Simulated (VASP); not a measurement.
Al2Cl:

```
Al Cl
1.0
     0.00000    2.96262    2.96262
     2.96262    0.00000    2.96262
     2.96262    2.96262    0.00000
Al Cl
2 1
Direct
  0.25000 0.25000 0.25000
  0.75000 0.75000 0.75000
  0.00000 0.00000 0.00000
```

The cell was generated, and may not be a known phase.

* Program: VASP 6.6.1
* Task: relaxation of cell and atoms
* Functional: PBE
* Potentials or basis: VASP PAW PBE potentials, release 64 (Al, Cl)
* Cutoff: 500 eV
* k mesh: 6 × 6 × 6
* Occupations: gaussian, width 0.1 eV
* Spin: no spin polarisation

At the start: pressure 20.9 GPa; volume 17.34 Å³/atom.

Problem. How do energy, volume and symmetry change on relaxing?

Solution. Over 4 steps the energy falls by 523.4 meV/atom and the volume is 28.16 Å³/atom (+62.4 %); space group Fm-3m (No. 225, to 0.1 Å) before and after.

The path:
| step | energy change (eV) | largest force (eV/Å) | pressure (GPa) | volume (Å³) |
| --- | --- | --- | --- | --- |
| 1 | 0.0000 | 0.0000 | 20.89 | 52.01 |
| 2 | -1.3998 | 0.0000 | 4.80 | 70.94 |
| 3 | -1.5587 | 0.0000 | -0.90 | 87.83 |
| 4 | -1.5701 | 0.0000 | -0.16 | 84.47 |

Final structure:
```
Al Cl
1.0
     0.00000    3.48249    3.48249
     3.48249    0.00000    3.48249
     3.48249    3.48249    0.00000
Al Cl
2 1
Cartesian
  1.7412 1.7412 1.7412
  5.2237 5.2237 5.2237
  0.0000 0.0000 0.0000
```

Caveat: the volume moved by over 15 % at a fixed basis, so the end points are rough; an odd number of electrons without spin polarisation forces a metal; a magnetic or distorted state may lie lower.

Timing: the PBE cell relaxation behind this (3 atoms in its input) took 50 s of wall time on one MPI rank of AMD EPYC 7R43 (Zen 3). The command was `mpirun -np 1 vasp_std > vasp.out`. The host was shared, so the time is rough.
